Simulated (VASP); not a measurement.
# Sn2HBr3 (P-6m2) in VASP: further runs, part 2 of 2

VASP 6.6.1.

### 3 Single point, PBE

This run uses another cell than the first one, of 25.64 Å³/atom.

INCAR

```
SYSTEM = Sn2HBr3
ALGO     = Normal         ! electronic algorithm
EDIFF    = 1E-6           ! SCF threshold, eV
ENCUT    = 500            ! plane-wave cutoff, eV
GGA      = PE             ! functional
GGA_COMPAT= .FALSE.      
ISIF     = 2              ! what is computed and relaxed
ISMEAR   = 0              ! smearing method
LASPH    = .TRUE.         ! aspherical terms in the spheres
LCHARG   = .FALSE.        ! write CHGCAR
LREAL    = .FALSE.        ! projectors in reciprocal space
LWAVE    = .FALSE.        ! write WAVECAR
NBANDS   = 34             ! bands
NELM     = 120            ! most SCF steps
PREC     = Accurate       ! precision mode
SIGMA    = 0.15           ! smearing width, eV
```

KPOINTS

```
k-points
0
G
  3 3 2
  0 0 0
```

POSCAR

```
Sn2HBr3
1.0
    5.1417385501     -0.0000000031      0.0000000000
   -2.5708692724      4.4528762056      0.0000000000
    0.0000000000      0.0000000000      6.7179154185
Sn H Br
2 1 3
Direct
    0.3333333333      0.6666666667      0.2496394510
    0.3333333333      0.6666666667      0.7503605490
    0.6666666667      0.3333333333      0.0000000000
    0.6666666667      0.3333333333      0.5000000000
    0.0000000000      0.0000000000      0.0000000000
    0.0000000000      0.0000000000      0.5000000000
```

Potentials or basis: VASP PAW PBE potentials, release 64 (Sn_d, H, Br).

On the command line:

```
cat potpaw_PBE.64/Sn_d/POTCAR potpaw_PBE.64/H/POTCAR potpaw_PBE.64/Br/POTCAR > POTCAR
mpirun -np 1 vasp_std > vasp.out
```

OUTCAR:

```text
SYSTEM = Sn2HBr3
   EDIFF = 1E-6
   ENCUT = 500
   GGA = PE
   ISIF = 2
   ISMEAR = 0
   LASPH = .TRUE.
   LREAL = .FALSE.
   NELM = 120
   PREC = Accurate

 ion  position               nearest neighbor table
   1  0.333  0.667  0.250-   2 3.35   2 3.36
   2  0.333  0.667  0.750-   1 3.35   1 3.36
   3  0.667  0.333  0.000-
   4  0.667  0.333  0.500-
   5  0.000  0.000  0.000-
   6  0.000  0.000  0.500-

  LATTYP: Found a hexagonal cell.
 ALAT       =     5.1417385501
 C/A-ratio  =     1.3065455104

  Lattice vectors:

 A1 = (   5.1417385501,  -0.0000000031,   0.0000000000)
 A2 = (  -2.5708692724,   4.4528762056,   0.0000000000)
 A3 = (   0.0000000000,   0.0000000000,   6.7179154185)

Analysis of symmetry for initial positions (statically):
=====================================================================
 Subroutine PRICEL returns:
 Original cell was already a primitive cell.

 Routine SETGRP: Setting up the symmetry group for a
 hexagonal supercell.

 Subroutine GETGRP returns: Found 12 space group operations
[... 154 lines left out ...]

 E-fermi :   3.9448     XC(G=0):  -9.1545

 val. band max:        3.9401005815   @ k =   0.3333   0.3333   0.0000
 cond. band min:       4.0097143295   @ k =   0.3333   0.0000   0.0000
 fundamental gap:      0.0696137479
 Fermi energy:         3.9447699598

 k-point     1 :       0.0000    0.0000    0.0000
  band No.  band energies     occupation
      1     -18.4696      2.00000
      2     -18.4665      2.00000
      3     -18.4665      2.00000
      4     -18.4614      2.00000
      5     -18.4614      2.00000
      6     -18.4262      2.00000
[... 211 lines left out ...]
     33      12.0502      0.00000
     34      12.2609      0.00000

------------------------ aborting loop because EDIFF is reached ----------------------------------------

  FORCE on cell =-STRESS in cart. coord.  units (eV):
  Direction    XX          YY          ZZ          XY          YZ          ZX
  --------------------------------------------------------------------------------------
  -------------------------------------------------------------------------------------
  Total        0.6244387      0.6244387      0.6225259     -0.0000000      0.0000000     -0.0000000
  in kB        6.5045200      6.5045200      6.4845954     -0.0000000      0.0000000     -0.0000000
  external PRESSURE =       6.4978785 kB  Pullay stress =       0.0000000 kB

 VOLUME and BASIS-vectors are now :
 -----------------------------------------------------------------------------
  energy-cutoff  :      500.00
  volume of cell :      153.81
      direct lattice vectors                 reciprocal lattice vectors
     5.141738550 -0.000000003  0.000000000     0.194486746  0.112286975  0.000000000
    -2.570869272  4.452876206  0.000000000     0.000000000  0.224573950  0.000000000
     0.000000000  0.000000000  6.717915418     0.000000000  0.000000000  0.148855700

 POSITION                                       TOTAL-FORCE (eV/Angst)
 -----------------------------------------------------------------------------------
      0.00000      2.96858      1.67706        -0.000000     -0.000000     -0.057088
      0.00000      2.96858      5.04086        -0.000000     -0.000000      0.057088
      2.57087      1.48429      0.00000         0.000000      0.000000      0.000000
      2.57087      1.48429      3.35896         0.000000      0.000000      0.000000
      0.00000      0.00000      0.00000         0.000000      0.000000      0.000000
      0.00000      0.00000      3.35896         0.000000      0.000000      0.000000
 -----------------------------------------------------------------------------------
    total drift:                                0.000001     -0.000000     -0.000000

  FREE ENERGIE OF THE ION-ELECTRON SYSTEM (eV)
  ---------------------------------------------------
  free  energy   TOTEN  =       -14.3806902300 eV

  energy  without entropy=      -14.3235275360  energy(sigma->0) =      -14.35210888
```

OSZICAR:

```text
N       E                     dE             d eps       ncg     rms          rms(c)
DAV:   1     0.482115796459E+03    0.48212E+03   -0.22283E+04   408   0.169E+03
DAV:   2     0.620369311628E+02   -0.42008E+03   -0.40012E+03   416   0.436E+02
DAV:   3    -0.113542830301E+02   -0.73391E+02   -0.67737E+02   498   0.159E+02
DAV:   4    -0.159219227248E+02   -0.45676E+01   -0.45189E+01   448   0.418E+01
DAV:   5    -0.160284943408E+02   -0.10657E+00   -0.10642E+00   520   0.711E+00    0.911E+00
DAV:   6    -0.144080337465E+02    0.16205E+01   -0.35747E+00   524   0.762E+00    0.518E+00
DAV:   7    -0.144471065789E+02   -0.39073E-01   -0.10495E+00   492   0.250E+00    0.329E+00
DAV:   8    -0.143977436217E+02    0.49363E-01   -0.60530E-01   446   0.157E+00    0.209E+00
DAV:   9    -0.143796116808E+02    0.18132E-01   -0.99879E-02   442   0.119E+00    0.374E-01
DAV:  10    -0.143804842597E+02   -0.87258E-03   -0.65257E-03   508   0.358E-01    0.140E-01
DAV:  11    -0.143806211040E+02   -0.13684E-03   -0.40803E-04   506   0.946E-02    0.698E-02
DAV:  12    -0.143806861010E+02   -0.64997E-04   -0.11581E-04   498   0.502E-02    0.181E-02
DAV:  13    -0.143806902147E+02   -0.41137E-05   -0.25262E-05   468   0.250E-02    0.660E-03
DAV:  14    -0.143806902300E+02   -0.15287E-07   -0.25143E-06   374   0.660E-03
   1 F= -.14380690E+02 E0= -.14352109E+02  d E =-.571627E-01
```

stdout:

```text
POSCAR found type information on POSCAR SnH Br
 POSCAR found :  3 types and       6 ions
 scaLAPACK will be used
 LDA part: xc-table for (Slater+PW92), standard interpolation
 POSCAR, INCAR and KPOINTS ok, starting setup
 FFT: planning ... GRIDC
 FFT: planning ... GRID_SOFT
 FFT: planning ... GRID
 WAVECAR not read
 entering main loop
```

Run time: 45 s. Hardware: 1 thread of Intel Xeon 8481C, shared host; peak memory 0.27 GiB.

What came out:

```
Free energy            : -14.3807 eV
Pressure               : 0.6 GPa
Largest force          : 0.057 eV/Å
Band gap on the k mesh : zero (bands 25 and 26 overlap by 0.23 eV)
```

Forces on the atoms (eV/Å):
```
Sn   0.000  0.000 -0.057
Sn   0.000  0.000  0.057
H    0.000  0.000  0.000
Br   0.000  0.000  0.000
Br   0.000  0.000  0.000
Br   0.000  0.000  0.000
```

Caveat: the k points lie up to 0.47 Å⁻¹ apart; semilocal functionals underestimate gaps, and a narrow one can read as zero; spin-orbit coupling is left out, which moves the levels of the heavy elements.

The gap in the log of VASP goes by the Fermi energy; the results here count the filled bands.